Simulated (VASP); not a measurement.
Write the native input for VASP 6.6.1 that does the following.

| Quantity | Value |
| --- | --- |
| Task | single point |
| Functional | PBE |
| Potentials or basis | VASP PAW PBE potentials, release 64 (Mo_sv) |
| Cutoff | 500 eV |
| k mesh | 8 × 8 × 8 |
| Occupations | gaussian, width 0.1 eV |
| Spin | no spin polarisation |
| Dipole correction | no |
| Further INCAR settings | ALGO = Normal; EDIFF = 1e-06; NBANDS = 13 |

The structure of Mo lies in POSCAR:

```
Mo
1.0
   -1.5815890496      1.5815890496      1.5815890496
    1.5815890496     -1.5815890496      1.5815890496
    1.5815890496      1.5815890496     -1.5815890496
Mo
1
Direct
    0.0000000000      0.0000000000      0.0000000000
```

The input as run:

INCAR

```
SYSTEM = Mo
ALGO = Normal
EDIFF = 1E-6
ENCUT = 500
GGA = PE
GGA_COMPAT = .FALSE.
ISIF = 2
ISMEAR = 0
LASPH = .TRUE.
LCHARG = .TRUE.
LELF = .TRUE.
LREAL = .FALSE.
LVHAR = .TRUE.
LWAVE = .FALSE.
NBANDS = 13
NELM = 120
PREC = Accurate
SIGMA = 0.1
```

KPOINTS

```
k-points
0
G
  8 8 8
  0 0 0
```

Potentials or basis: VASP PAW PBE potentials, release 64 (Mo_sv).

Command:

```console
$ cat potpaw_PBE.64/Mo_sv/POTCAR > POTCAR
$ mpirun -np 1 vasp_std > vasp.out
```

Results of the run:

```json
{"Pressure": "0.5 GPa", "Band gap on the k mesh": "zero (bands 7 and 8 overlap by 5.25 eV)"}
```

Wall time 4.8 s on 1 thread of Intel(R) Xeon(R) Processor (Emerald Rapids), with other jobs on the host, peak memory 0.12 GiB.
